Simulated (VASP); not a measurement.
A run of VASP 6.6.1:

POSCAR

```
K2S
1.0
    3.7031286609      3.7031286609      0.0000000000
   -3.7031286609      3.7031286609      0.0000000000
    0.0000000000      3.7031286609      3.7031286609
K S
2 1
Direct
    0.2500000000      0.7500000000      0.5000000000
    0.7500000000      0.2500000000      0.5000000000
    0.0000000000      0.0000000000      0.0000000000
```

Contents of INCAR.step1:

```
PREC = Accurate
ENCUT = 550
ISMEAR = 0
SIGMA = 0.01
LREAL = F
LASPH = T
NELM = 120
GGA = PE
ALGO = Normal
EDIFF = 1E-5
LWAVE = T
LCHARG = F
GGA_COMPAT = F
IBRION = 2
ISIF = 3
EDIFFG = -0.005
NELMIN = 4
NSW = 100
```

File INCAR.step2:

```
PREC = Accurate
ENCUT = 550
EDIFF = 1E-7
ISMEAR = 0
SIGMA = 0.01
LREAL = F
LASPH = T
NELM = 120
ALGO = Normal
ISIF = 3
LWAVE = F
LCHARG = F
METAGGA = R2SCAN
LMIXTAU = T
IBRION = 2
NSW = 100
EDIFFG = -0.002
PSTRESS = 150.0
ISTART = 1
GGA_COMPAT = F
NELMIN = 4
```

Contents of KPOINTS:

```
Automatic mesh
0
Gamma
  6 6 6
```

Potentials or basis: VASP PAW PBE potentials, release 64 (K_sv, S).

Launch:

```sh
$ cat potpaw_PBE.64/K_sv/POTCAR potpaw_PBE.64/S/POTCAR > POTCAR
$ cp INCAR.step1 INCAR
$ mpirun -np 1 vasp_std > vasp.out
$ cp INCAR.step2 INCAR
$ mpirun -np 1 vasp_std > vasp.out
```

Hardware: 1 thread of Intel(R) Xeon(R) 6975P-C (Granite Rapids) (shared host).

How long does it take, and how much memory?

It took 16 min on 1 thread of Intel(R) Xeon(R) 6975P-C (Granite Rapids), on a shared host, peak memory 0.28 GiB. Counts: k points 16, ion steps 6.
